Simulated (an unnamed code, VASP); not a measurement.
CdCl3: VASP beside the unnamed code

```
CELL_PARAMETERS angstrom
3.32530 1.91987 5.40851
-3.32530 1.91987 5.40851
0.00000 -3.83973 5.40851
ATOMIC_POSITIONS crystal
Cd 0.50000 0.50000 0.50000
Cd 0.00000 0.00000 0.00000
Cl 0.06546 0.43454 0.75000
Cl 0.75000 0.06546 0.43454
Cl 0.43454 0.75000 0.06546
Cl 0.93454 0.56546 0.25000
Cl 0.25000 0.93454 0.56546
Cl 0.56546 0.25000 0.93454
```

Alike in both runs: task relaxation of cell and atoms; functional PBE; k mesh 6 × 6 × 6; occupations gaussian, width 0.1 eV; no spin polarisation.

```csv
,VASP,unnamed code
version,VASP 6.6.1,unnamed code
potentials or method,"VASP PAW PBE potentials, release 64 (Cd, Cl)","scalar-relativistic, plane waves, PAW"
plane-wave cutoff (eV),500,420
valence electrons in the cell,66,82
```

The unnamed code gave:

| Quantity | Value |
| --- | --- |
| gap on the k mesh at the Fermi level, each at its own relaxed structure (eV) | none |
| relaxed volume (Å³/atom) | 25.92 |
| relaxed length of the cell vector where the two differ most in proportion (Å) | 6.591 |

Task: What did VASP give for the same quantities?

Result: gap on the k mesh at the Fermi level, each at its own relaxed structure (eV): none; relaxed volume (Å³/atom): 25.83; relaxed length of the cell vector where the two differ most in proportion (Å): 6.594.

A gap of «none» marks a metal or a gap that the smearing closes. VASP's potentials hold 66 valence electrons a cell and the unnamed code's 82, so a difference there can come from the potentials and not from the codes.

Cost of the runs:

|  | VASP | unnamed code |
| --- | --- | --- |
| wall time | not given | 48 s |
| run on | 1 core | 1 thread |
| processor | Intel Xeon 8259CL | Intel Xeon 6975P-C (Granite Rapids) |
| launch command | `mpirun -np 1 vasp_std > vasp.out` | `dft run input.yaml --threads 1 --pin off --max-ram 2560MiB --backend cpu --events-out ev --progress --plain --runs-dir out` |

Each run was timed once on a shared host, so it is rough. The unnamed code's time covers its whole relaxation, of 5 steps. The unnamed code was a development build.
